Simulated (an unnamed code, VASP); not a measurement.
# TaCl3F: VASP beside the unnamed code

Contents of INCAR:

```
  PREC = Accurate
  ENCUT = 600
  EDIFF = 1E-7
  ISMEAR = 0
  SIGMA = 0.15
  LREAL = F
  LASPH = T
  NELM = 120
  ALGO = Normal
  ISIF = 3
  LWAVE = F
  LCHARG = F
  GGA = PE
  IBRION = 2
  NSW = 36
  EDIFFG = -0.08
  GGA_COMPAT = F
  NELMIN = 4
```

KPOINTS

```
Automatic mesh
0
Gamma
  3 3 3
```

The input POSCAR:

```
TaCl3F
1.0
    4.5260072000      0.0000000000      0.0000000000
    0.0000000000      4.5260072000      0.0000000000
    0.0000000000      0.0000000000      4.5260072000
Ta Cl F
1 3 1
Direct
    0.5000000000      0.5000000000      0.5000000000
    0.5000000000      0.5000000000      0.0000000000
    0.0000000000      0.5000000000      0.5000000000
    0.5000000000      0.0000000000      0.5000000000
    0.0000000000      0.0000000000      0.0000000000
```

Input for the unnamed code:

```yaml
crystal:
  lattice:
    - [4.5260072, 0.0, 0.0]
    - [0.0, 4.5260072, 0.0]
    - [0.0, 0.0, 4.5260072]
  atoms:
    - { symbol: Ta, position: [0.5, 0.5, 0.5] }
    - { symbol: Cl, position: [0.5, 0.5, 0.0] }
    - { symbol: Cl, position: [0.0, 0.5, 0.5] }
    - { symbol: Cl, position: [0.5, 0.0, 0.5] }
    - { symbol: F, position: [0.0, 0.0, 0.0] }
basis:
  ecutwfc: 420
kpoints:
  mp_grid: { grid: [3, 3, 3] }
hamiltonian:
  xc: pbe
scf:
  occupations: { method: gaussian, width: 0.15 }
  lower_state_search: "off"
output:
  forces: true
  stress: true
  eigenvalues: true
relax:
  adjacent_minimum: "off"
  f_tol: 0.08
  max_steps: 16
  cell: { stress_tol: 0.8 }
```

Change from the starting cell: species swapped into the RbIO3 type (Pm-3m, No. 221).

Alike in both runs: task relaxation of cell and atoms; functional PBE; k mesh 3 × 3 × 3; occupations gaussian, width 0.15 eV; no spin polarisation.

```csv
,VASP,unnamed code
version,VASP 6.6.1,unnamed code
potentials or method,"VASP PAW PBE potentials, release 64 (Ta_pv, Cl, F), cutoff 600 eV","scalar-relativistic, plane waves, PAW"
valence electrons in the cell,39,41
```

```csv
,VASP,unnamed code,unnamed code less VASP
"gap on the k mesh at the Fermi level, each at its own relaxed structure (eV)",none,none,-
relaxed volume (Å³/atom),21.43,21.36,-0.065
relaxed cell length with the largest relative difference (Å),4.750,4.745,-0.0048
```

A gap of «none» marks a metal or a gap that the smearing closes. VASP's potentials hold 39 valence electrons a cell and the unnamed code's 41, so a difference there can come from the potentials and not from the codes.

The k mesh is coarse, so the values compare programs but aren't converged. Spin-orbit coupling is off throughout. Noted on VASP's run: the volume moved by over 15 %.

Time and hardware:

|  | VASP | unnamed code |
| --- | --- | --- |
| wall time | not given | 4.5 s |
| run on | 1 core | 1 thread |
| processor | AMD EPYC 9R45 (Zen 5) | Arm Neoverse V1 |
| launch command | `mpirun -np 1 vasp_std > vasp.out` | `dft run input.yaml --threads 1 --pin off --max-ram 2560MiB --backend cpu --events-out ev --progress --plain --runs-dir out` |

Each run was timed once on a shared host, so it is rough. The unnamed code's time covers its whole relaxation, of 3 steps. The unnamed code was a development build.
